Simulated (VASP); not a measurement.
Input of a VASP 6.6.1 run:

File INCAR:

```
SYSTEM = Sb2Se5
PREC = Accurate
ENCUT = 500
EDIFF = 1E-6
ISMEAR = 0
SIGMA = 0.15
LREAL = .False.
LASPH = .True.
NELM = 120
ALGO = Normal
ISIF = 2
LWAVE = .False.
LCHARG = .False.
GGA = PE
NBANDS = 29
GGA_COMPAT = .False.
```

File KPOINTS:

```
Automatic mesh
0
Gamma
  3 2 2
  0 0 0
```

File POSCAR:

```
Sb2Se5
1.0
    3.7416561036      0.0000000000     -0.7269544504
    0.0000000000      9.8719316738      0.0000000000
   -1.5648595189      0.0000000000      5.9360714450
Sb Se
2 5
Direct
    0.5000000000      0.0000000000      0.0000000000
    0.0000000000      0.5000000000      0.0000000000
    0.0000000000      0.5000000000      0.5000000000
    0.0000000000      0.2068925615      0.0000000000
    0.0000000000      0.7931074385      0.0000000000
    0.5000000000      0.6867954396      0.5000000000
    0.5000000000      0.3132045604      0.5000000000
```

Potentials or basis: VASP PAW PBE potentials, release 64 (Sb, Se).

Run with:

```bash
$ cat potpaw_PBE.64/Sb/POTCAR potpaw_PBE.64/Se/POTCAR > POTCAR
$ mpirun -np 1 vasp_std > vasp.out
```

What does it give for the pressure?

0.4 GPa.

What does it give for the largest force?

0.072 eV/Å.

Estimate the band gap on the k mesh.

zero (bands 20 and 21 overlap by 1.06 eV).

Forces on the atoms (eV/Å):
```
Sb   0.000  0.000  0.000
Sb   0.000  0.000  0.000
Se   0.000  0.000  0.000
Se   0.000  0.010  0.000
Se   0.000 -0.010  0.000
Se   0.000 -0.072  0.000
Se   0.000  0.072  0.000
```

Caveat: the k points lie up to 0.61 Å⁻¹ apart, too coarse for converged energies and pressures of a metal; spin-orbit coupling is left out, which moves the levels of the heavy elements.

Cost: the PBE single point behind this (7 atoms in its input) took 47 s on one MPI rank of Intel Xeon 8481C. The host was shared, so the time is rough.
